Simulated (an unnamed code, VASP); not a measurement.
This is a calculation of Hf2N for VASP 6.6.1.

File INCAR:

```
PREC = Accurate
ENCUT = 600
EDIFF = 1E-6
ISMEAR = -1
SIGMA = 0.05
LREAL = F
LASPH = T
NELM = 80
ALGO = Normal
ISIF = 3
LWAVE = F
LCHARG = F
GGA = PS
IBRION = 2
NSW = 60
EDIFFG = -0.02
```

Contents of KPOINTS:

```
Automatic mesh
0
Gamma
  10 10 5
```

POSCAR

```
Hf2N
1.0
    3.0801700000      0.0000000000      0.0000000000
   -1.5400800000      2.6675000000      0.0000000000
    0.0000000000      0.0000000000      5.8821000000
Hf N
2 1
Direct
    0.0000000000      0.0000000000      0.7474300000
    0.0000000000      0.0000000000      0.2525700000
    0.6666700000      0.3333300000      0.5000000000
```

Potentials or basis: VASP PAW PBE potentials, release 64 (Hf_pv, N).

The run is started by

```console
$ cat potpaw_PBE.64/Hf_pv/POTCAR potpaw_PBE.64/N/POTCAR > POTCAR
$ mpirun -np 1 vasp_std > vasp.out
```

Question: Translate it to the unnamed code. Potentials there: unnamed-code PAW.

Answer: As run (the cutoff follows the program's own potentials):

The input input.yaml:

```yaml
crystal:
  lattice:
    - [3.08017, 0.0, 0.0]
    - [-1.54008, 2.6675, 0.0]
    - [0.0, 0.0, 5.8821]
  atoms:
    - { symbol: Hf, position: [0.0, 0.0, 0.74743] }
    - { symbol: Hf, position: [0.0, 0.0, 0.25257] }
    - { symbol: "N", position: [0.66667, 0.33333, 0.5] }
hamiltonian:
  xc: pbesol
  pseudopotentials: { kind: paw }
kpoints:
  mp_grid: { grid: [10, 10, 5] }
scf:
  occupations: { method: fermi_dirac, width: 0.05 }
output:
  forces: true
  stress: true
  eigenvalues: true
relax:
  f_tol: 0.01
  max_steps: 40
  cell: { stress_tol: 0.05 }
```

Potentials or basis: unnamed-code PAW.

The run is started by

```bash
$ dft run input.yaml --threads 2 --pin off --max-ram 5632MiB --backend cpu --events-out ev --progress --plain --runs-dir out
```

Both were run:

|  | VASP | unnamed code | unnamed code less VASP |
| --- | --- | --- | --- |
| gap on the k mesh at the Fermi level, each at its own relaxed structure (eV) | none | none | - |
| relaxed volume (Å³/atom) | 15.41 | 15.50 | +0.093 |
| relaxed length of the cell vector where the two differ most (Å) | 5.779 | 5.794 | +0.0154 |

VASP's potentials were made for PBE, not for PBEsol. A gap of «none» marks a metal or a gap that the smearing closes. VASP's potentials hold 25 valence electrons a cell and the unnamed code's 57, so a difference there can come from the potentials and not from the codes.

Neither program's run includes spin-orbit coupling. Noted on the unnamed code's run: the plane-wave basis is chosen anew once the cell has moved, so the energies of steps on either side of that aren't comparable.

Cost of the runs:

- unnamed code: 28 s of wall time on 2 threads of an Arm Neoverse V2, started by `dft run input.yaml --threads 2 --pin off --max-ram 5632MiB --backend cpu --events-out ev --progress --plain --runs-dir out`.

Each run was timed once on a shared host, so it is rough. The unnamed code's time covers its whole relaxation, of 8 steps. The unnamed code was a development build.
